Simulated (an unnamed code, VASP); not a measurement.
One calculation of BaO, two programs

The input POSCAR:

```
BaO
1.0
    0.0000000000      2.7719428463      2.7719428463
    2.7719428463      0.0000000000      2.7719428463
    2.7719428463      2.7719428463      0.0000000000
Ba O
1 1
Direct
    0.0000000000      0.0000000000      0.0000000000
    0.5000000000      0.5000000000      0.5000000000
```

The input INCAR.step1:

```
ALGO = Normal
EDIFF = 1E-5
ENCUT = 520
GGA = PE
GGA_COMPAT = F
ISIF = 2
ISMEAR = 0
LASPH = T
LCHARG = F
LREAL = F
LWAVE = T
NBANDS = 15
NELM = 120
PREC = Accurate
SIGMA = 0.01
```

File INCAR.step2:

```
AEXX = 0.25
ALGO = Normal
EDIFF = 1E-6
ENCUT = 520
GGA = PE
GGA_COMPAT = F
ISIF = 2
ISMEAR = 0
ISTART = 1
LASPH = T
LCHARG = F
LHFCALC = T
LREAL = F
LWAVE = F
NBANDS = 15
NELM = 120
PREC = Accurate
PRECFOCK = Normal
SIGMA = 0.01
```

File KPOINTS:

```
k-points
0
Gamma
  6 6 6
```

Input for the unnamed code:

```yaml
crystal:
  lattice:
    - [0.0, 2.7719428463, 2.7719428463]
    - [2.7719428463, 0.0, 2.7719428463]
    - [2.7719428463, 2.7719428463, 0.0]
  atoms:
    - { symbol: Ba, position: [0.0, 0.0, 0.0] }
    - { symbol: O, position: [0.5, 0.5, 0.5] }
kpoints:
  mp_grid: { grid: [6, 6, 6] }
  band_path:
    path:
      - [0.0, 0.0, 0.0]
      - [0.5, 0.0, 0.5]
      - [0.625, 0.25, 0.625]
      - [0.375, 0.375, 0.75]
      - [0.5, 0.5, 0.5]
      - [0.5, 0.25, 0.75]
    npoints: 1
hamiltonian:
  xc: pbe0
scf:
  occupations: { method: fixed }
  n_extra_bands: 4
output:
  forces: true
  stress: true
  eigenvalues: true
```

Alike in both runs: task single point; functional PBE0; k mesh 6 × 6 × 6; no spin polarisation.

|  | VASP | unnamed code |
| --- | --- | --- |
| version | VASP 6.6.1 | unnamed code |
| potentials or method | VASP PAW PBE potentials, release 64 (Ba_sv, O) | plane waves, PAW |
| plane-wave cutoff (eV) | 520 | 420 |
| occupations | gaussian, width 0.01 eV | fixed |
| valence electrons in the cell | 16 | 16 |

```tsv
	VASP	unnamed code	unnamed code less VASP
gap on the k mesh at the Fermi level (eV)	3.99	4.05	+0.060
pressure (GPa)	1.0	-0.5	-1.56
```

The unnamed code's warnings: stress exchange threshold loose, stress scf threshold loose.

Spin-orbit coupling is off throughout.

Time and hardware:

|  | unnamed code | VASP |
| --- | --- | --- |
| wall time | 29 s | not given |
| run on | 2 threads | 1 core |
| processor | not recorded | Intel Xeon Platinum 8259CL (Skylake/Cascade Lake) |
| launch command | `dft run input.yaml --threads 2 --pin off --max-ram 4608MiB --backend cpu --events-out ev --progress --plain --runs-dir out` | `mpirun -np 1 vasp_std > vasp.out` |

Each time is that of a single run on a host shared with other jobs, which can slow it. A time includes anything else that the run computed. The unnamed code was a development build.
